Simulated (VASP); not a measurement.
# SnC2 (P-3m1) in VASP: single point with PBE

Aim: the single point of SnC2 with PBE.

Everything below comes from runs of VASP 6.6.1. Logs are shortened: lines on timing, memory, paths and dates and some standing lists are left out, and cuts for length are marked.

### 1 The cell of the first run

It takes space group P-3m1 (No. 164, trigonal). The conventional cell has a = 4.301 Å, b = 4.301 Å, c = 10.229 Å, α = 90.00°, β = 90.00°, γ = 120.00°. Within 3.9 Å of Sn (site symmetry -3m) lie 6 Sn at 2.95 Å. Within 4.1 Å of Sn (site symmetry 3m) lie 6 Sn at 2.95 to 4.04 Å and 6 C at 3.80 Å. C (site symmetry 2) has 3 C at 1.43 Å within 1.9 Å.

### 2 Single point, PBE

INCAR

```
SYSTEM = SnC2
ALGO     = Normal         ! electronic algorithm
EDIFF    = 1E-6           ! SCF threshold, eV
ENCUT    = 600            ! plane-wave cutoff, eV
GGA      = PE             ! functional
GGA_COMPAT= .False.      
ISIF     = 2              ! what is computed and relaxed
ISMEAR   = 0              ! smearing method
LASPH    = .True.         ! aspherical terms in the spheres
LCHARG   = .False.        ! write CHGCAR
LREAL    = .False.        ! projectors in reciprocal space
LWAVE    = .False.        ! write WAVECAR
NBANDS   = 43             ! bands
NELM     = 120            ! most SCF steps
PREC     = Accurate       ! precision mode
SIGMA    = 0.2            ! smearing width, eV
```

KPOINTS

```
k-points
0
Gamma
  4 4 2
  0 0 0
```

POSCAR

```
SnC2
1.0
    4.3005735506      0.0000000000      0.0000000000
   -2.1502867753      3.7244059456      0.0000000000
    0.0000000000      0.0000000000     10.2292982400
Sn C
3 6
Direct
    0.0000000000      0.0000000000      0.5000000000
    0.3333333333      0.6666666667      0.3443810077
    0.6666666667      0.3333333333      0.6556189923
    0.6665990450      0.0000000000      0.0000000000
    0.0000000000      0.3334009550      0.0000000000
    0.3334009550      0.3334009550      0.0000000000
    0.6665990450      0.6665990450      0.0000000000
    0.3334009550      0.0000000000      0.0000000000
    0.0000000000      0.6665990450      0.0000000000
```

Potentials or basis: VASP PAW PBE potentials, release 64 (Sn_d, C).

Launch:

```bash
$ cat potpaw_PBE.64/Sn_d/POTCAR potpaw_PBE.64/C/POTCAR > POTCAR
$ mpirun -np 1 vasp_std > vasp.out
```

OUTCAR:

```text
SYSTEM = SnC2
   EDIFF = 1E-6
   ENCUT = 600
   GGA = PE
   ISIF = 2
   ISMEAR = 0
   LASPH = .True.
   LREAL = .False.
   NELM = 120
   PREC = Accurate

 ion  position               nearest neighbor table
   1  0.000  0.000  0.500-   2 2.95   3 2.95   2 2.95   3 2.95   3 2.95   2 2.95
   2  0.333  0.667  0.344-   1 2.95   1 2.95   1 2.95
   3  0.667  0.333  0.656-   1 2.95   1 2.95   1 2.95
   4  0.667  0.000  0.000-   8 1.43   7 1.43   5 1.43
   5  0.000  0.333  0.000-   9 1.43   4 1.43   6 1.43
   6  0.333  0.333  0.000-   7 1.43   8 1.43   5 1.43
   7  0.667  0.667  0.000-   6 1.43   4 1.43   9 1.43
   8  0.333  0.000  0.000-   4 1.43   6 1.43   9 1.43
   9  0.000  0.667  0.000-   5 1.43   8 1.43   7 1.43

  LATTYP: Found a hexagonal cell.
 ALAT       =     4.3005735506
 C/A-ratio  =     2.3785893020

  Lattice vectors:

 A1 = (   4.3005735506,   0.0000000000,   0.0000000000)
 A2 = (  -2.1502867753,   3.7244059456,   0.0000000000)
 A3 = (   0.0000000000,   0.0000000000,  10.2292982400)

Analysis of symmetry for initial positions (statically):
=====================================================================
 Subroutine PRICEL returns:
 Original cell was already a primitive cell.

 Routine SETGRP: Setting up the symmetry group for a
 hexagonal supercell.

 Subroutine GETGRP returns: Found 12 space group operations
 (whereof 12 operations were pure point group operations)
 out of a pool of 24 trial point group operations.

The static configuration has the point symmetry D_3d.

Analysis of symmetry for dynamics (positions and initial velocities):
=====================================================================
 Subroutine PRICEL returns:
 Original cell was already a primitive cell.

 Routine SETGRP: Setting up the symmetry group for a
 hexagonal supercell.

 Subroutine GETGRP returns: Found 12 space group operations
 (whereof 12 operations were pure point group operations)
 out of a pool of 24 trial point group operations.

The dynamic configuration has the point symmetry D_3d.

 Subroutine INISYM returns: Found 12 space group operations
 (whereof 12 operations are pure point group operations),
 and found     1 'primitive' translations

----------------------------------------------------------------------------------------

                                     Primitive cell

  volume of cell :     163.8435

  direct lattice vectors                    reciprocal lattice vectors
     4.300573551  0.000000000  0.000000000     0.232527124  0.134249598  0.000000000
    -2.150286775  3.724405946  0.000000000     0.000000000  0.268499195  0.000000000
     0.000000000  0.000000000 10.229298240     0.000000000  0.000000000  0.097758417

  length of vectors
     4.300573551  4.300573551 10.229298240     0.268499195  0.268499195  0.097758417

  position of ions in fractional coordinates (direct lattice)
     0.000000000  0.000000000  0.500000000
     0.333333333  0.666666667  0.344381008
     0.666666667  0.333333333  0.655618992
     0.666599045  0.000000000  0.000000000
     0.000000000  0.333400955  0.000000000
     0.333400955  0.333400955  0.000000000
     0.666599045  0.666599045  0.000000000
     0.333400955  0.000000000  0.000000000
     0.000000000  0.666599045  0.000000000

  ion indices of the primitive-cell ions
   primitive index   ion index
                 1           1
                 2           2
                 3           3
                 4           4
                 5           5
                 6           6
                 7           7
                 8           8
                 9           9

----------------------------------------------------------------------------------------

 KPOINTS: k-points

Automatic generation of k-mesh.
 Grid dimensions read from file:
 generate k-points for:    4    4    2

 Generating k-lattice:

  Cartesian coordinates                     Fractional coordinates (reciprocal lattice)
     0.058131781  0.033562399  0.000000000     0.250000000  0.000000000  0.000000000
     0.000000000  0.067124799  0.000000000     0.000000000  0.250000000  0.000000000
     0.000000000  0.000000000  0.048879208     0.000000000  0.000000000  0.500000000

  Length of vectors
     0.067124799  0.067124799  0.048879208

  Shift w.r.t. Gamma in fractional coordinates (k-lattice)
     0.000000000  0.000000000  0.000000000

 Subroutine IBZKPT returns following result:
 ===========================================

 Found      8 irreducible k-points:

 Following reciprocal coordinates:
            Coordinates               Weight
  0.000000  0.000000  0.000000      1.000000
  0.250000  0.000000  0.000000      6.000000
  0.500000  0.000000  0.000000      3.000000
  0.250000  0.250000  0.000000      6.000000
  0.000000  0.000000  0.500000      1.000000
  0.250000  0.000000  0.500000      6.000000
  0.500000  0.000000  0.500000      3.000000
  0.250000  0.250000  0.500000      6.000000
   k-points           NKPTS =      8   k-points in BZ     NKDIM =      8   number of bands    NBANDS=     43
   number of dos      NEDOS =    301   number of ions     NIONS =      9
   total plane-waves  NPLWV = 108864
   dimension x,y,z NGX =    36 NGY =   36 NGZ =   84
   dimension x,y,z NGXF=    72 NGYF=   72 NGZF=  168
   ions per type =               3   6
   NGX,Y,Z   is equivalent  to a cutoff of  13.92, 13.92, 13.65 a.u.
   NGXF,Y,Z  is equivalent  to a cutoff of  27.83, 27.83, 27.30 a.u.
 SYSTEM =  SnC2
   PREC   = accura    normal or accurate (medium, high low for compatibility)
   ISTART =      0    job   : 0-new  1-cont  2-samecut
   ICHARG =      2    charge: 1-file 2-atom 10-const
   ISPIN  =      1    spin polarized calculation?
   LNONCOLLINEAR =      F non collinear calculations
   LSORBIT =      F    spin-orbit coupling
   LASPH  =      T    aspherical Exc in radial PAW
   ENCUT  =  600.0 eV  44.10 Ry    6.64 a.u.   8.59  8.59 20.43*2*pi/ulx,y,z
   NELM   =    120;   NELMIN=  2; NELMDL= -5     # of ELM steps
   EDIFF  = 0.1E-05   stopping-criterion for ELM
   LREAL  =      F    real-space projection
[... 7 lines left out ...]
   TEBEG  =    0.0;   TEEND  =   0.0 temperature during run
   PSTRESS=    0.0 pullay stress
   NELECT =      66.0000    total number of electrons
   NUPDOWN=      -1.0000    fix difference up-down
   EMIN   =  10.00;   EMAX   =-10.00  energy-range for DOS
   EFERMI =   0.00;   METHOD = LEGACY
   ISMEAR =     0;   SIGMA  =   0.20  broadening in eV -4-tet -1-fermi 0-gaus
   EFERMI_NEDOS =   21; number of points for ismear=-14 and -15
   IALGO  =     38    algorithm
   IMIX   =      4    mixing-type and parameters
     AMIX     =   0.40;   BMIX     =  1.00
     AMIX_MAG =   1.60;   BMIX_MAG =  1.00
  volume/ion in A,a.u.               =      18.20       122.85
  Fermi-wavevector in a.u.,A,eV,Ry     =   1.209056  2.284784 19.889218  1.461816
  Thomas-Fermi vector in A             =   2.344645
   LORBIT       =      0    0 simple, 1 ext, 2 COOP (PROOUT), +10 PAW based schemes
   GGA     = PE    functional components
   LHFCALC =     F    Hartree Fock is set to
   AEXX    =    0.0000 exact exchange contribution
   IVDW    =     0    specifies the selected vdW correction
   LEPSILON=     F    determine dielectric tensor
   LRPA    =     F    only Hartree local field effects (RPA)
 non-spin polarized calculation
 Gauss-broadening in eV      SIGMA  =   0.20
  energy-cutoff  :      600.00
  volume of cell :      163.84
 maximum number of plane-waves:      5512
 NGX is ok and might be reduce to    36

 number of electron      65.9999995 magnetization

 Free energy of the ion-electron system (eV)
  ---------------------------------------------------
  ext. energy  EPLUGINS =         0.00000000
  ---------------------------------------------------
  free energy    TOTEN  =       -65.63186907 eV

  energy without entropy =      -65.58934556  energy(sigma->0) =      -65.61060732

 E-fermi :   4.9689     XC(G=0):  -9.1470

 val. band max:        4.8235515269   @ k =   0.0000   0.0000   0.0000
 cond. band min:       5.0373772678   @ k =   0.2500   0.2500   0.0000
 fundamental gap:      0.2138257409
 Fermi energy:         4.9689254626

 k-point     1 :       0.0000    0.0000    0.0000
  band No.  band energies     occupation
      1     -16.8723      2.00000
      2     -16.8723      2.00000
      3     -16.7607      2.00000
      4     -16.7375      2.00000
      5     -16.7375      2.00000
      6     -16.7335      2.00000
[... 35 lines left out ...]
     42      10.7167      0.00000
     43      11.9837      0.00000

 k-point     2 :       0.2500    0.0000    0.0000
  band No.  band energies     occupation
      1     -16.8634      2.00000
      2     -16.8190      2.00000
      3     -16.7625      2.00000
      4     -16.7412      2.00000
      5     -16.7364      2.00000
      6     -16.7355      2.00000
[... 35 lines left out ...]
     42      10.6533      0.00000
     43      11.5781      0.00000

 k-point     3 :       0.5000    0.0000    0.0000
  band No.  band energies     occupation
      1     -16.8537      2.00000
      2     -16.7757      2.00000
      3     -16.7488      2.00000
      4     -16.7391      2.00000
      5     -16.7353      2.00000
      6     -16.7216      2.00000
[... 35 lines left out ...]
     42      11.1027      0.00000
     43      11.1230      0.00000

 k-point     4 :       0.2500    0.2500    0.0000
  band No.  band energies     occupation
      1     -16.8357      2.00000
      2     -16.7797      2.00000
      3     -16.7571      2.00000
      4     -16.7469      2.00000
      5     -16.7335      2.00000
      6     -16.7282      2.00000
[... 35 lines left out ...]
     42      11.3720      0.00000
     43      11.9891      0.00000

 k-point     5 :       0.0000    0.0000    0.5000
  band No.  band energies     occupation
      1     -16.8723      2.00000
      2     -16.8723      2.00000
      3     -16.7606      2.00000
      4     -16.7375      2.00000
      5     -16.7375      2.00000
      6     -16.7337      2.00000
[... 35 lines left out ...]
     42      11.3510      0.00000
     43      11.8902      0.00000

 k-point     6 :       0.2500    0.0000    0.5000
  band No.  band energies     occupation
      1     -16.8634      2.00000
      2     -16.8190      2.00000
      3     -16.7625      2.00000
      4     -16.7412      2.00000
      5     -16.7364      2.00000
      6     -16.7355      2.00000
[... 35 lines left out ...]
     42      10.7605      0.00000
     43      11.9892      0.00000

 k-point     7 :       0.5000    0.0000    0.5000
  band No.  band energies     occupation
      1     -16.8537      2.00000
      2     -16.7757      2.00000
      3     -16.7487      2.00000
      4     -16.7390      2.00000
      5     -16.7353      2.00000
      6     -16.7216      2.00000
[... 35 lines left out ...]
     42      11.1093      0.00000
     43      11.1102      0.00000

 k-point     8 :       0.2500    0.2500    0.5000
  band No.  band energies     occupation
      1     -16.8357      2.00000
      2     -16.7797      2.00000
      3     -16.7571      2.00000
      4     -16.7469      2.00000
      5     -16.7334      2.00000
      6     -16.7282      2.00000
[... 35 lines left out ...]
     42      11.0812      0.00000
     43      11.3704      0.00000

------------------------ aborting loop because EDIFF is reached ----------------------------------------

  FORCE on cell =-STRESS in cart. coord.  units (eV):
  Direction    XX          YY          ZZ          XY          YZ          ZX
  --------------------------------------------------------------------------------------
  -------------------------------------------------------------------------------------
  Total        0.1835227      0.1835227      0.0720156      0.0000000      0.0000000      0.0000000
  in kB        1.7946140      1.7946140      0.7042198      0.0000000      0.0000000      0.0000000
  external PRESSURE =       1.4311493 kB  Pullay stress =       0.0000000 kB

 VOLUME and BASIS-vectors are now :
 -----------------------------------------------------------------------------
  energy-cutoff  :      600.00
  volume of cell :      163.84
      direct lattice vectors                 reciprocal lattice vectors
     4.300573551  0.000000000  0.000000000     0.232527124  0.134249598  0.000000000
    -2.150286775  3.724405946  0.000000000     0.000000000  0.268499195  0.000000000
     0.000000000  0.000000000 10.229298240     0.000000000  0.000000000  0.097758417

 POSITION                                       TOTAL-FORCE (eV/Angst)
 -----------------------------------------------------------------------------------
      0.00000      0.00000      5.11465        -0.000000      0.000000      0.000000
     -0.00000      2.48294      3.52278        -0.000000     -0.000000      0.038152
      2.15029      1.24147      6.70652        -0.000000      0.000000     -0.038152
      2.86676      0.00000      0.00000        -0.009666      0.000000      0.000000
     -0.71691      1.24172      0.00000        -0.004833      0.008371      0.000000
      0.71691      1.24172      0.00000         0.004833      0.008371     -0.000000
      1.43338      2.48269      0.00000        -0.004833     -0.008371      0.000000
      1.43382      0.00000      0.00000         0.009666     -0.000000     -0.000000
     -1.43338      2.48269      0.00000         0.004833     -0.008371      0.000000
 -----------------------------------------------------------------------------------
    total drift:                               -0.000000      0.000000     -0.000000

  FREE ENERGIE OF THE ION-ELECTRON SYSTEM (eV)
  ---------------------------------------------------
  free  energy   TOTEN  =       -65.6318690710 eV

  energy  without entropy=      -65.5893455596  energy(sigma->0) =      -65.61060732
```

Wall time 89 s (1 thread of Intel Xeon 8481C, shared host); peak memory 0.33 GiB.

What came out:

```
Free energy            : -65.6319 eV
Pressure               : 0.1 GPa
Largest force          : 0.038 eV/Å
Band gap on the k mesh : zero (bands 33 and 34 overlap by 0.07 eV)
```

Forces in eV/Å, atoms in the order of the input:
```
Sn   0.000  0.000  0.000
Sn   0.000  0.000  0.038
Sn   0.000  0.000 -0.038
C   -0.010  0.000  0.000
C   -0.005  0.008  0.000
C    0.005  0.008  0.000
C   -0.005 -0.008  0.000
C    0.010  0.000  0.000
C    0.005 -0.008  0.000
```

Stress tensor (GPa, compression positive):
```
0.18 0.00 0.00
0.00 0.18 0.00
0.00 0.00 0.07
```

Caveat: the k points lie up to 0.42 Å⁻¹ apart; semilocal functionals underestimate gaps, and a narrow one can read as zero; spin-orbit coupling is left out, which moves the levels of the heavy elements.

The gap in the log of VASP goes by the Fermi energy; the results here count the filled bands.